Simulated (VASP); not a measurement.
Runs of VASP 6.6.1 on BiN. The structure is that of space group P6_3/mmc (No. 194), or close to it. The cells are those of the table. 

| task | cell | cutoff (eV) | gap on the mesh (eV) | pressure (GPa) |
| --- | --- | --- | --- | --- |
| single point | a = 3.489, b = 3.489, c = 6.352 Å, angles 89.4, 91.1, 120.0°, 4 atoms | 520 | none | (a) |
| single point | a = 3.489, b = 3.489, c = 6.351 Å, angles 90.0, 90.0, 120.0°, 4 atoms | 520 | none | 0.0 |
| relaxation of cell and atoms | relaxed from a = 3.841, b = 3.841, c = 5.353 Å, angles 90.0, 90.0, 120.0°, 4 atoms | 600 | none | 0.0 |
| single point | a = 3.458, b = 3.458, c = 6.336 Å, angles 90.0, 90.0, 120.0°, 4 atoms | 520 | none | 2.6 |

Alike in all rows: level PBEsol; potentials or basis VASP PAW PBE potentials, release 64 (Bi_d, N); no spin polarisation; k mesh 10 × 10 × 6; smearing gaussian 0.05 eV.

Question: Estimate the missing entries.

Answer: (a) 0.1.

Caveats: the PAW data sets were made with another functional, which shifts forces and pressure a little; spin-orbit coupling is left out, which moves the levels of the heavy elements.

A k mesh can miss the band edges, and the runs leave out spin-orbit coupling on Bi.

A gap of «none» marks levels without a gap at the run's occupations.

Wall-clock times with 4 atoms in the input: PBEsol single point (3 runs), 38 s to 2 min each; PBEsol cell relaxation, 3 min. They ran on one MPI rank of Intel Xeon 6975P-C (Granite Rapids). Launch command: `mpirun -np 1 vasp_std > vasp.out`. This isn't a like-for-like benchmark. The hosts were shared with other jobs.
